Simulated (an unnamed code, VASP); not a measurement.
**One calculation of Ag2O, two programs**

```
Ag O
1.0
     4.81198    0.00000    0.00000
     0.00000    4.81198    0.00000
     0.00000    0.00000    4.81198
Ag O
4 2
Direct
  0.25000 0.25000 0.25000
  0.25000 0.75000 0.75000
  0.75000 0.75000 0.25000
  0.75000 0.25000 0.75000
  0.00000 0.00000 0.00000
  0.50000 0.50000 0.50000
```

Alike in both runs: task relaxation of cell and atoms; functional PBEsol; k mesh 8 × 8 × 8; occupations gaussian, width 0.1 eV; no spin polarisation.

```csv
,VASP,unnamed code
version,VASP 6.6.1,unnamed code
potentials or method,"VASP PAW PBE potentials, release 64 (Ag, O)","scalar-relativistic, plane waves, PAW"
plane-wave cutoff (eV),600,420
valence electrons in the cell,56,88
```

VASP gave:

- gap on the k mesh at the Fermi level, each at its own relaxed structure (eV): none
- relaxed volume (Å³/atom): 17.33
- relaxed length of the cell vector where the two differ most in proportion (Å): 4.702

Question: Estimate the unnamed code's values.

Answer: gap on the k mesh at the Fermi level, each at its own relaxed structure (eV): none; relaxed volume (Å³/atom): 17.38; relaxed length of the cell vector where the two differ most in proportion (Å): 4.706.

VASP's potentials were made for PBE, not for PBEsol. A gap of «none» marks a metal or a gap that the smearing closes. VASP's potentials hold 56 valence electrons a cell and the unnamed code's 88, so a difference there can come from the potentials and not from the codes.

Run times:

|  | VASP | unnamed code |
| --- | --- | --- |
| wall time | not given | 31 s |
| run on | 1 core | 2 threads |
| processor | Intel Xeon 6975P-C (Granite Rapids) | Arm Neoverse V2 |
| launch command | `mpirun -np 1 vasp_std > vasp.out` | `dft run input.yaml --threads 2 --pin off --max-ram 5120MiB --backend cpu --events-out ev --progress --plain --runs-dir out` |

Each time is that of a single run on a host shared with other jobs, which can slow it. The unnamed code's time covers its whole relaxation, of 7 steps. The unnamed code was a development build.
